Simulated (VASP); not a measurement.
A run of VASP 6.6.1 is set up as follows.

File INCAR:

```
  PREC = Accurate
  ENCUT = 600
  EDIFF = 1E-6
  ISMEAR = -1
  SIGMA = 0.05
  LREAL = False
  LASPH = True
  NELM = 200
  ALGO = Normal
  ISIF = 2
  LWAVE = False
  LCHARG = False
  ISPIN = 2
  MAGMOM = 4 4 4 4 0 0 0 0
  LORBIT = 11
  LMAXMIX = 4
  GGA = PE
  NBANDS = 38
  GGA_COMPAT = False
```

The input KPOINTS:

```
regular mesh
0
Gamma
  7 7 7
```

The input POSCAR:

```
FeSi
1.0
    4.5507000000      0.0000000000      0.0000000000
    0.0000000000      4.5507000000      0.0000000000
    0.0000000000      0.0000000000      4.5507000000
Fe Si
4 4
Direct
    0.1365200000      0.1365200000      0.1365200000
    0.3634800000      0.8634800000      0.6365200000
    0.6365200000      0.3634800000      0.8634800000
    0.8634800000      0.6365200000      0.3634800000
    0.8424000000      0.8424000000      0.8424000000
    0.6576000000      0.1576000000      0.3424000000
    0.3424000000      0.6576000000      0.1576000000
    0.1576000000      0.3424000000      0.6576000000
```

Potentials or basis: VASP PAW PBE potentials, release 64 (Fe, Si).

Run with:

```console
$ cat potpaw_PBE.64/Fe/POTCAR potpaw_PBE.64/Si/POTCAR > POTCAR
$ mpirun -np 1 vasp_std > vasp.out
```

**Question.** What does it give for the largest force?

**Answer.** 0.096 eV/Å.

**Question.** Predict the site moments.

**Answer.** Fe +1.03; Si -0.05 μB.

Forces on the atoms (eV/Å):
```
Fe  -0.013 -0.013 -0.013
Fe   0.013  0.013 -0.013
Fe  -0.013  0.013  0.013
Fe   0.013 -0.013  0.013
Si   0.055  0.055  0.055
Si  -0.055 -0.055  0.055
Si   0.055 -0.055 -0.055
Si  -0.055  0.055 -0.055
```

Caveat: the cell stands under tension.

Time and hardware: the PBE single point behind this (8 atoms in its input) took 3.2 min (wall time) on one MPI rank of virtual AMD Turin. The host was shared with other jobs.
